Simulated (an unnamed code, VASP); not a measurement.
**BiSb4 in VASP and in the unnamed code**

```xyz
5
Lattice="3.9621 0.0000 0.0000 0.0000 3.9621 0.0000 0.0000 0.0000 9.8208" Properties=species:S:1:pos:R:3 pbc="T T T"
Sb    0.0000    1.9811    7.0375
Sb    1.9811    0.0000    7.0375
Sb    0.0000    1.9811    2.7833
Sb    1.9811    0.0000    2.7833
Bi    0.0000    0.0000    0.0000
```

Alike in both runs: task relaxation of cell and atoms; functional PBE; k mesh 4 × 4 × 2; occupations gaussian, width 0.2 eV; no spin polarisation.

```csv
,VASP,unnamed code
version,VASP 6.6.1,unnamed code
potentials or method,"VASP PAW PBE potentials, release 64 (Sb, Bi_d)","scalar-relativistic, plane waves, PAW"
plane-wave cutoff (eV),600,420
valence electrons in the cell,35,75
```

|  | VASP | unnamed code | unnamed code less VASP |
| --- | --- | --- | --- |
| gap on the k mesh at the Fermi level, each at its own relaxed structure (eV) | none | none | - |
| relaxed volume (Å³/atom) | 31.98 | 32.00 | +0.022 |
| relaxed length of the cell vector where the two differ most in proportion (Å) | 8.198 | 8.229 | +0.0307 |

A gap of «none» marks a metal or a gap that the smearing closes. VASP's potentials hold 35 valence electrons a cell and the unnamed code's 75, so a difference there can come from the potentials and not from the codes.

The k mesh is coarse, so the values compare programs but aren't converged. Spin-orbit coupling is off throughout.

Time and hardware:

|  | VASP | unnamed code |
| --- | --- | --- |
| wall time | not given | 41 s |
| run on | 1 core | 1 thread |
| processor | virtual AMD Turin | Arm Neoverse V2 |
| launch command | `mpirun -np 1 vasp_std > vasp.out` | `dft run input.yaml --threads 1 --pin off --max-ram 2560MiB --backend cpu --events-out ev --progress --plain --runs-dir out` |

Each time is that of a single run on a shared host, so it is rough. The unnamed code's time covers its whole relaxation, of 8 steps. The unnamed code was a development build.
